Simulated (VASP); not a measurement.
# Al2Si3 (R-3c) in VASP: single point with PBE

Aim: the single point of Al2Si3 with PBE.

All numbers are computed with VASP 6.6.1; they aren't measurements. Logs are shortened: lines on timing, memory, paths and dates and some standing lists are left out, and cuts for length are marked.

## (1) The cell of the first run

The structure is trigonal, space group R-3c (No. 167). Conventional cell: a = 5.780 Å, b = 5.780 Å, c = 15.780 Å, α = 90.00°, β = 90.00°, γ = 120.00°. Within 3.0 Å of Al (site symmetry 3) lie 6 Si at 2.25 to 2.39 Å. Si (site symmetry 2) has 4 Al at 2.25 to 2.39 Å and 12 Si at 3.07 to 3.48 Å within 3.5 Å.

## (2) Single point, PBE

Input file INCAR:

```
PREC = Accurate ; ENCUT = 500
EDIFF = 1E-6 ; ISMEAR = 0
SIGMA = 0.1 ; LREAL = False
LASPH = True ; NELM = 120
ALGO = Normal ; ISIF = 2
LWAVE = False ; LCHARG = True
GGA = PE ; LELF = True
LVHAR = True ; NBANDS = 29
GGA_COMPAT = False
```

Input file KPOINTS:

```
Automatic mesh
0
Gamma
  6 6 6
```

Input file POSCAR:

```
Al2Si3
1.0
    2.8899391182      1.6685071278      5.2601231790
   -2.8899391182      1.6685071278      5.2601231790
    0.0000000000     -3.3370142557      5.2601231790
Al Si
4 6
Direct
    0.8521800000      0.8521800000      0.8521800000
    0.6478200000      0.6478200000      0.6478200000
    0.1478200000      0.1478200000      0.1478200000
    0.3521800000      0.3521800000      0.3521800000
    0.0562500000      0.4437500000      0.7500000000
    0.7500000000      0.0562500000      0.4437500000
    0.4437500000      0.7500000000      0.0562500000
    0.9437500000      0.5562500000      0.2500000000
    0.2500000000      0.9437500000      0.5562500000
    0.5562500000      0.2500000000      0.9437500000
```

Potentials or basis: VASP PAW PBE potentials, release 64 (Al, Si).

On the command line:

```bash
> cat potpaw_PBE.64/Al/POTCAR potpaw_PBE.64/Si/POTCAR > POTCAR
> mpirun -np 1 vasp_std > vasp.out
```

OUTCAR:

```text
PREC = Accurate
   ENCUT = 500
   EDIFF = 1E-6
   ISMEAR = 0
   LREAL = False
   LASPH = True
   NELM = 120
   ISIF = 2
   GGA = PE

 ion  position               nearest neighbor table
   1  0.852  0.852  0.852-   9 2.25  10 2.25   8 2.25   7 2.39   5 2.39   6 2.39   2 3.22
   2  0.648  0.648  0.648-  10 2.25   9 2.25   8 2.25   6 2.39   5 2.39   7 2.39   1 3.22
   3  0.148  0.148  0.148-   6 2.25   7 2.25   5 2.25  10 2.39   8 2.39   9 2.39   4 3.22
   4  0.352  0.352  0.352-   7 2.25   6 2.25   5 2.25   9 2.39   8 2.39  10 2.39   3 3.22
   5  0.056  0.444  0.750-   3 2.25   4 2.25   1 2.39   2 2.39   6 3.07   7 3.07
   6  0.750  0.056  0.444-   3 2.25   4 2.25   2 2.39   1 2.39   7 3.07   5 3.07
   7  0.444  0.750  0.056-   4 2.25   3 2.25   1 2.39   2 2.39   6 3.07   5 3.07
   8  0.944  0.556  0.250-   1 2.25   2 2.25   3 2.39   4 2.39  10 3.07   9 3.07
   9  0.250  0.944  0.556-   1 2.25   2 2.25   4 2.39   3 2.39  10 3.07   8 3.07
  10  0.556  0.250  0.944-   2 2.25   1 2.25   3 2.39   4 2.39   9 3.07   8 3.07

  LATTYP: Found a trigonal (rhomboedric) cell.
 ALAT       =     6.2293306222
 COS(alpha) =     0.5695481095

  Lattice vectors:

 A1 = (   2.8899391182,   1.6685071278,   5.2601231790)
 A2 = (  -2.8899391182,   1.6685071278,   5.2601231790)
 A3 = (   0.0000000000,  -3.3370142557,   5.2601231790)

Analysis of symmetry for initial positions (statically):
=====================================================================
 Subroutine PRICEL returns:
 Original cell was already a primitive cell.

 Routine SETGRP: Setting up the symmetry group for a
 trigonal (rhombohedral) supercell.

 Subroutine GETGRP returns: Found 12 space group operations
 (whereof  6 operations were pure point group operations)
 out of a pool of 12 trial point group operations.

The static configuration has the point symmetry S_6 .
 The point group associated with its full space group is D_3d.

Analysis of symmetry for dynamics (positions and initial velocities):
=====================================================================
 Subroutine PRICEL returns:
 Original cell was already a primitive cell.

 Routine SETGRP: Setting up the symmetry group for a
 trigonal (rhombohedral) supercell.

 Subroutine GETGRP returns: Found 12 space group operations
 (whereof  6 operations were pure point group operations)
 out of a pool of 12 trial point group operations.

The dynamic configuration has the point symmetry S_6 .
 The point group associated with its full space group is D_3d.

 Subroutine INISYM returns: Found 12 space group operations
 (whereof  6 operations are pure point group operations),
 and found     1 'primitive' translations

----------------------------------------------------------------------------------------

                                     Primitive cell

  volume of cell :     152.1822

  direct lattice vectors                    reciprocal lattice vectors
     2.889939118  1.668507128  5.260123179     0.173014025  0.099889694  0.063369872
    -2.889939118  1.668507128  5.260123179    -0.173014025  0.099889694  0.063369872
     0.000000000 -3.337014256  5.260123179     0.000000000 -0.199779388  0.063369872

  length of vectors
     6.229330622  6.229330622  6.229330622     0.209588990  0.209588990  0.209588990

  position of ions in fractional coordinates (direct lattice)
     0.852180000  0.852180000  0.852180000
     0.647820000  0.647820000  0.647820000
     0.147820000  0.147820000  0.147820000
     0.352180000  0.352180000  0.352180000
     0.056250000  0.443750000  0.750000000
     0.750000000  0.056250000  0.443750000
     0.443750000  0.750000000  0.056250000
     0.943750000  0.556250000  0.250000000
     0.250000000  0.943750000  0.556250000
     0.556250000  0.250000000  0.943750000

  ion indices of the primitive-cell ions
   primitive index   ion index
                 1           1
                 2           2
                 3           3
                 4           4
                 5           5
                 6           6
                 7           7
                 8           8
                 9           9
                10          10

----------------------------------------------------------------------------------------

 KPOINTS: Automatic mesh

Automatic generation of k-mesh.
 Grid dimensions read from file:
 generate k-points for:    6    6    6

 Generating k-lattice:

  Cartesian coordinates                     Fractional coordinates (reciprocal lattice)
     0.028835671  0.016648282  0.010561645     0.166666667 -0.000000000  0.000000000
    -0.028835671  0.016648282  0.010561645    -0.000000000  0.166666667  0.000000000
     0.000000000 -0.033296565  0.010561645    -0.000000000 -0.000000000  0.166666667

  Length of vectors
     0.034931498  0.034931498  0.034931498

  Shift w.r.t. Gamma in fractional coordinates (k-lattice)
     0.000000000  0.000000000  0.000000000

 Subroutine IBZKPT returns following result:
 ===========================================

 Found     32 irreducible k-points:

 Following reciprocal coordinates:
            Coordinates               Weight
  0.000000  0.000000  0.000000      1.000000
  0.166667  0.000000  0.000000      6.000000
  0.333333  0.000000  0.000000      6.000000
  0.500000  0.000000  0.000000      3.000000
  0.166667  0.166667  0.000000      6.000000
  0.333333  0.166667  0.000000     12.000000
[... 16 lines left out ...]
  0.500000  0.500000  0.166667      6.000000
 -0.333333  0.500000  0.166667     12.000000
 [... further k-points ...]
   k-points           NKPTS =     32   k-points in BZ     NKDIM =     32   number of bands    NBANDS=     29
   number of dos      NEDOS =    301   number of ions     NIONS =     10
   total plane-waves  NPLWV = 110592
   dimension x,y,z NGX =    48 NGY =   48 NGZ =   48
   dimension x,y,z NGXF=    96 NGYF=   96 NGZF=   96
   ions per type =               4   6
   NGX,Y,Z   is equivalent  to a cutoff of  12.81, 12.81, 12.81 a.u.
   NGXF,Y,Z  is equivalent  to a cutoff of  25.62, 25.62, 25.62 a.u.
 SYSTEM =  unknown system
   PREC   = accura    normal or accurate (medium, high low for compatibility)
   ISTART =      0    job   : 0-new  1-cont  2-samecut
   ICHARG =      2    charge: 1-file 2-atom 10-const
   ISPIN  =      1    spin polarized calculation?
   LNONCOLLINEAR =      F non collinear calculations
   LSORBIT =      F    spin-orbit coupling
   LASPH  =      T    aspherical Exc in radial PAW
   ENCUT  =  500.0 eV  36.75 Ry    6.06 a.u.  11.36 11.36 11.36*2*pi/ulx,y,z
   NELM   =    120;   NELMIN=  2; NELMDL= -5     # of ELM steps
   EDIFF  = 0.1E-05   stopping-criterion for ELM
   LREAL  =      F    real-space projection
   EDIFFG = 0.1E-04   stopping-criterion for IOM
   NSW    =      0    number of steps for IOM
   IBRION =     -1    ionic relax: 0-MD 1-quasi-New 2-CG
   NFREE  =      0    steps in history (QN), initial steepest desc. (CG)
   ISIF   =      2    stress and relaxation
   ISYM   =      2    0-nonsym 1-usesym 2-fastsym
   POTIM  = 0.5000    time-step for ionic-motion
   TEBEG  =    0.0;   TEEND  =   0.0 temperature during run
   PSTRESS=    0.0 pullay stress
   NELECT =      36.0000    total number of electrons
   NUPDOWN=      -1.0000    fix difference up-down
   EMIN   =  10.00;   EMAX   =-10.00  energy-range for DOS
   EFERMI =   0.00;   METHOD = LEGACY
   ISMEAR =     0;   SIGMA  =   0.10  broadening in eV -4-tet -1-fermi 0-gaus
   EFERMI_NEDOS =   21; number of points for ismear=-14 and -15
   IALGO  =     38    algorithm
   IMIX   =      4    mixing-type and parameters
     AMIX     =   0.40;   BMIX     =  1.00
     AMIX_MAG =   1.60;   BMIX_MAG =  1.00
  volume/ion in A,a.u.               =      15.22       102.70
  Fermi-wavevector in a.u.,A,eV,Ry     =   1.012483  1.913315 13.947626  1.025122
  Thomas-Fermi vector in A             =   2.145595
   LORBIT       =      0    0 simple, 1 ext, 2 COOP (PROOUT), +10 PAW based schemes
   GGA     = PE    functional components
   LHFCALC =     F    Hartree Fock is set to
   AEXX    =    0.0000 exact exchange contribution
   IVDW    =     0    specifies the selected vdW correction
   LEPSILON=     F    determine dielectric tensor
   LRPA    =     F    only Hartree local field effects (RPA)
 non-spin polarized calculation
 Gauss-broadening in eV      SIGMA  =   0.10
  energy-cutoff  :      500.00
  volume of cell :      152.18
 maximum number of plane-waves:      3889
 NGX is ok and might be reduce to    48

 number of electron      36.0000000 magnetization

 Free energy of the ion-electron system (eV)
  ---------------------------------------------------
  ext. energy  EPLUGINS =         0.00000000
  ---------------------------------------------------
  free energy    TOTEN  =       -37.02871199 eV

  energy without entropy =      -37.00229401  energy(sigma->0) =      -37.01550300

 E-fermi :   8.5352     XC(G=0): -10.5848

 val. band max:        8.5315593535   @ k =  -0.1667   0.1667   0.0000
 cond. band min:       8.6010020339   @ k =   0.3333   0.1667   0.0000
 fundamental gap:      0.0694426805
 Fermi energy:         8.5351867303

 k-point     1 :       0.0000    0.0000    0.0000
  band No.  band energies     occupation
      1      -4.4278      2.00000
      2      -0.1634      2.00000
      3       0.6750      2.00000
      4       0.6750      2.00000
      5       0.8085      2.00000
      6       1.5973      2.00000
[... 21 lines left out ...]
     28      14.3894      0.00000
     29      14.7259      0.00000

 k-point     2 :       0.1667    0.0000    0.0000
  band No.  band energies     occupation
      1      -4.2612      2.00000
      2      -0.6710      2.00000
      3       0.1661      2.00000
      4       0.5392      2.00000
      5       0.8092      2.00000
      6       1.6290      2.00000
[... 696 lines left out ...]
 k-point    24 :      -0.3333    0.5000    0.1667
  band No.  band energies     occupation
      1      -2.7457      2.00000
      2      -2.1387      2.00000
      3      -1.6619      2.00000
      4      -1.1140      2.00000
      5       0.3812      2.00000
      6       1.4018      2.00000
[... 21 lines left out ...]
     28      13.0909      0.00000
     29      13.2655      0.00000

 [... further k-points ...]

------------------------ aborting loop because EDIFF is reached ----------------------------------------

  FORCE on cell =-STRESS in cart. coord.  units (eV):
  Direction    XX          YY          ZZ          XY          YZ          ZX
  --------------------------------------------------------------------------------------
  -------------------------------------------------------------------------------------
  Total       36.6669376     36.6669376     26.9840306      0.0000000     -0.0000000      0.0000000
  in kB      386.0302133    386.0302133    284.0883852      0.0000000     -0.0000000      0.0000000
  external PRESSURE =     352.0496039 kB  Pullay stress =       0.0000000 kB

 VOLUME and BASIS-vectors are now :
 -----------------------------------------------------------------------------
  energy-cutoff  :      500.00
  volume of cell :      152.18
      direct lattice vectors                 reciprocal lattice vectors
     2.889939118  1.668507128  5.260123179     0.173014025  0.099889694  0.063369872
    -2.889939118  1.668507128  5.260123179    -0.173014025  0.099889694  0.063369872
     0.000000000 -3.337014256  5.260123179     0.000000000 -0.199779388  0.063369872

 POSITION                                       TOTAL-FORCE (eV/Angst)
 -----------------------------------------------------------------------------------
      0.00000     -0.00000     13.44772         0.000000      0.000000     -0.509916
      0.00000     -0.00000     10.22284         0.000000     -0.000000      0.509916
      0.00000     -0.00000      2.33265         0.000000     -0.000000      0.509916
      0.00000     -0.00000      5.55753         0.000000      0.000000     -0.509916
     -1.11985     -1.66851      6.57515        -0.310553      0.000000      0.000000
      2.00490     -0.13557      6.57515         0.155276     -0.268947      0.000000
     -0.88504      1.80407      6.57515         0.155276      0.268947      0.000000
      1.11985      1.66851      9.20522         0.310553      0.000000     -0.000000
     -2.00490      0.13557      9.20522        -0.155276      0.268947      0.000000
      0.88504     -1.80407      9.20522        -0.155276     -0.268947      0.000000
 -----------------------------------------------------------------------------------
    total drift:                               -0.000000     -0.000000     -0.000000

  FREE ENERGIE OF THE ION-ELECTRON SYSTEM (eV)
  ---------------------------------------------------
  free  energy   TOTEN  =       -37.0287119884 eV

  energy  without entropy=      -37.0022940078  energy(sigma->0) =      -37.01550300
```

It took 3.4 min on 1 thread of Intel Xeon 8481C, shared host; peak memory 0.36 GiB.

What came out:

```yaml
Free_energy: -37.0287 eV
Pressure: 35.2 GPa
Largest_force: 0.510 eV/Å
Band_gap_on_the_k_mesh: zero (bands 18 and 19 overlap by 1.78 eV)
```

Forces in eV/Å, atoms in the order of the input:
```
Al   0.000  0.000 -0.510
Al   0.000  0.000  0.510
Al   0.000  0.000  0.510
Al   0.000  0.000 -0.510
Si  -0.311  0.000  0.000
Si   0.155 -0.269  0.000
Si   0.155  0.269  0.000
Si   0.311  0.000  0.000
Si  -0.155  0.269  0.000
Si  -0.155 -0.269  0.000
```

Levels at points of the mesh, in eV from the Fermi level:
| k point | band 14 | band 15 | band 16 | band 17 | band 18 | band 19 | band 20 | band 21 | band 22 | band 23 |
| --- | --- | --- | --- | --- | --- | --- | --- | --- | --- | --- |
| (0.00, 0.00, 0.00) | -4.09 | -3.75 | 0.73 | 0.73 | 1.11 | 1.11 | 1.35 | 2.25 | 2.25 | 3.00 |
| (0.50, 0.00, 0.00) | -2.42 | -0.33 | -0.33 | -0.12 | -0.12 | 0.34 | 0.34 | 0.92 | 0.92 | 2.32 |
| (0.50, 0.50, 0.00) | -2.56 | -1.95 | -1.64 | -1.21 | -1.09 | -0.55 | 0.07 | 0.40 | 1.67 | 2.05 |
| (0.50, 0.50, 0.50) | -3.56 | -1.25 | -1.25 | -0.67 | -0.67 | -0.67 | -0.67 | 1.79 | 1.79 | 2.63 |

Caveat: the stress differs along the axes, from 28 to 39 GPa.

The gap in the log of VASP goes by the Fermi energy; the results here count the filled bands.